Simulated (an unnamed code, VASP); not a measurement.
## Two plane-wave programs on Ba3PbO

```
Ba Pb O
1.0
     5.29523    0.00000    0.00000
     0.00000    5.29523    0.00000
     0.00000    0.00000    5.45900
Ba Pb O
3 1 1
Direct
  0.00000 0.50000 0.50000
  0.50000 0.00000 0.50000
  0.50000 0.50000 0.00000
  0.00000 0.00000 0.00000
  0.50000 0.50000 0.50000
```

Change from the starting cell: strain -0.0300 x Voigt [1, 1, 0, 0, 0, 0].

Alike in both runs: task single point; functional PBEsol; k mesh 10 × 10 × 10; occupations gaussian, width 0.15 eV; no spin polarisation.

```csv
,VASP,unnamed code
version,VASP 6.6.1,unnamed code
potentials or method,"VASP PAW PBE potentials, release 64 (Ba_sv, Pb_d, O)","scalar-relativistic, plane waves, PAW"
plane-wave cutoff (eV),520,420
valence electrons in the cell,50,50
```

The unnamed code gave:

```
gap on the k mesh at the Fermi level (eV)                     : none
pressure (GPa)                                                : 1.6
traceless stress, the component that is largest in VASP (GPa) : -1.16
```

Question: Estimate VASP's values.

Answer: gap on the k mesh at the Fermi level (eV): none; pressure (GPa): 2.6; traceless stress, the component that is largest in VASP (GPa): -1.34.

VASP's potentials were made for PBE, not for PBEsol. A gap of «none» marks a metal or a gap that the smearing closes.

Neither program's run includes spin-orbit coupling.

Cost of the runs:

|  | VASP | unnamed code |
| --- | --- | --- |
| wall time | not given | 59 s |
| run on | 1 core | 1 thread |
| processor | Intel Xeon 6975P-C (Granite Rapids) | Arm Neoverse V1 |
| launch command | `mpirun -np 1 vasp_std > vasp.out` | `dft run input.yaml --threads 1 --pin off --max-ram 2560MiB --backend cpu --events-out ev --progress --plain --runs-dir out` |

Each time is that of a single run on a host shared with other jobs, which can slow it. A run may also have computed things that aren't shown. The unnamed code was a development build.
